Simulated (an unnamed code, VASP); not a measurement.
# One calculation of In2BiP, two programs

Contents of INCAR:

```
SYSTEM = In2BiP
PREC = Accurate ; ENCUT = 600
EDIFF = 1E-6 ; ISMEAR = 0
SIGMA = 0.1 ; LREAL = .False.
LASPH = .True. ; NELM = 100
ALGO = Normal ; ISIF = 3
LWAVE = .False. ; LCHARG = .False.
GGA = PE ; IBRION = 2
NSW = 100 ; EDIFFG = -0.05
```

The input KPOINTS:

```
Automatic mesh
0
Gamma
  6 6 4
  0 0 0
```

Contents of POSCAR:

```
In2BiP
1.0
    4.4217544927      0.0000000000      0.0000000000
   -2.2108772463      3.8293517199      0.0000000000
    0.0000000000      0.0000000000      7.2562269425
In Bi P
2 1 1
Direct
    0.0000000000      0.0000000000      0.5001962500
    0.6666666667      0.3333333333      0.0001962500
    0.0000000000      0.0000000000      0.8748047500
    0.6666666667      0.3333333333      0.3748047500
```

Input for the unnamed code:

```yaml
crystal:
  lattice:
    - [4.4217544927, 0.0, 0.0]
    - [-2.2108772463, 3.8293517199, 0.0]
    - [0.0, 0.0, 7.2562269425]
  atoms:
    - { symbol: In, position: [0.0, 0.0, 0.50019625] }
    - { symbol: In, position: [0.6666666667, 0.3333333333, 0.00019625] }
    - { symbol: Bi, position: [0.0, 0.0, 0.87480475] }
    - { symbol: P, position: [0.6666666667, 0.3333333333, 0.37480475] }
basis:
  ecutwfc: 420
kpoints:
  mp_grid: { grid: [6, 6, 4] }
hamiltonian:
  xc: pbe
scf:
  occupations: { method: gaussian, width: 0.1 }
output:
  forces: true
  stress: true
  eigenvalues: true
relax:
  adjacent_minimum: "off"
  f_tol: 0.05
  max_steps: 80
  cell: { stress_tol: 0.5 }
```

Alike in both runs: task relaxation of cell and atoms; functional PBE; k mesh 6 × 6 × 4; occupations gaussian, width 0.1 eV; no spin polarisation.

|  | VASP | unnamed code |
| --- | --- | --- |
| version | VASP 6.6.1 | unnamed code |
| potentials or method | VASP PAW PBE potentials, release 64 (In_d, Bi_d, P), cutoff 600 eV | scalar-relativistic, plane waves, PAW |
| valence electrons in the cell | 46 | 46 |

|  | VASP | unnamed code | unnamed code less VASP |
| --- | --- | --- | --- |
| gap on the k mesh at the Fermi level, each at its own relaxed structure (eV) | none | none | - |
| relaxed volume (Å³/atom) | 32.92 | 32.83 | -0.087 |
| relaxed cell length with the largest relative difference (Å) | 4.509 | 4.503 | -0.0058 |

A gap of «none» marks a metal or a gap that the smearing closes.

Spin-orbit coupling is off throughout.
